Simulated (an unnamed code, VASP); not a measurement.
**ScAl2N3 in VASP and in the unnamed code**

```xyz
6
Lattice="4.8159 0.0000 0.0000 0.0000 3.7085 0.0000 0.0000 0.0000 5.3445" Properties=species:S:1:pos:R:3 pbc="T T T"
Sc    0.0000    0.0000    0.0000
Al    0.0000    0.0000    2.6723
Al    2.4079    0.0000    2.6723
N     2.4079    1.2622    0.0000
N     2.4079    2.4463    0.0000
N     0.0000    1.8543    2.6723
```

Alike in both runs: functional PBE; k mesh 3 × 3 × 2; occupations gaussian, width 0.15 eV; no spin polarisation.

The unnamed code relaxed the structure, and its values are those at the end. VASP's run is a single point on that final structure, the one shown.

```csv
,VASP,unnamed code
version,VASP 6.6.1,unnamed code
potentials or method,"VASP PAW PBE potentials, release 64 (Sc_sv, Al, N_h)","scalar-relativistic, plane waves, PAW"
plane-wave cutoff (eV),1330,420
valence electrons in the cell,32,32
```

The unnamed code gave:

| Quantity | Value |
| --- | --- |
| gap on the k mesh at the Fermi level (eV) | none |
| pressure (GPa) | -0.2 |
| rms of the force components (eV/Å) | 0.022 |

Q: What did VASP give for the same quantities?

A: gap on the k mesh at the Fermi level (eV): none; pressure (GPa): -0.3; rms of the force components (eV/Å): 0.025.

A gap of «none» marks a metal or a gap that the smearing closes.

The k mesh is coarse, so the values compare programs but aren't converged.

Time and hardware:

- unnamed code: 10 s of wall time on 1 thread of an Intel Xeon 6975P-C (Granite Rapids), started by `dft run input.yaml --threads 1 --pin off --max-ram 2560MiB --backend cpu --events-out ev --progress --plain --runs-dir out`.

Each time is that of a single run on a shared host, so it is rough. The unnamed code's time covers its whole relaxation, of 12 steps. The unnamed code was a development build. These times show the scale of the cost.
